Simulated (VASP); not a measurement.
The system is Ti.

```
Ti
1.0
     2.95000    0.00000    0.00000
    -1.47500    2.55477    0.00000
     0.00000    0.00000    4.68000
Ti
2
Direct
  0.66667 0.33333 0.75000
  0.33333 0.66667 0.25000
```

| Quantity | Value |
| --- | --- |
| Program | VASP 6.6.1 |
| Task | relaxation of cell and atoms |
| Functional | PBEsol |
| Dispersion | D4 |
| Potentials or basis | VASP PAW PBE potentials, release 64 (Ti_sv) |
| Cutoff | 600 eV |
| k mesh | 10 × 10 × 6 |
| Occupations | fermi-dirac, width 0.05 eV |
| Spin | no spin polarisation |

At the start: pressure -6.9 GPa; volume 17.64 Å³/atom.

Q: Where does the relaxation end?

A: Over 7 steps the energy falls by 25.4 meV/atom and the volume is 16.52 Å³/atom (-6.3 %); space group P6_3/mmc (No. 194, to 0.1 Å) before and after.

Step by step:
```tsv
step	energy change (eV)	largest force (eV/Å)	pressure (GPa)	volume (Å³)
1	0.0000	0.0000	-6.92	35.27
2	-0.0227	0.0000	6.08	31.52
3	-0.0506	0.0000	-0.03	33.05
4	-0.0506	0.0000	0.12	33.01
5	-0.0507	0.0000	-0.08	33.07
6	-0.0507	0.0000	-0.12	33.08
7	-0.0507	0.0000	0.02	33.04
```

Final structure:
```
Ti
1.0
     2.89211    0.00000    0.00000
    -1.44606    2.50464    0.00000
     0.00000    0.00000    4.56151
Ti
2
Direct
  0.66667 0.33333 0.75000
  0.33333 0.66667 0.25000
```

Caveat: the PAW data sets were made with another functional, which shifts forces and pressure a little.

The PBEsol+D4 cell relaxation behind this (2 atoms in its input) took 2.3 min of wall time on one MPI rank of Intel Xeon Platinum 8259CL (Skylake/Cascade Lake). Launch command: `mpirun -np 1 vasp_std > vasp.out`. The host was shared with other jobs, which can slow a run.
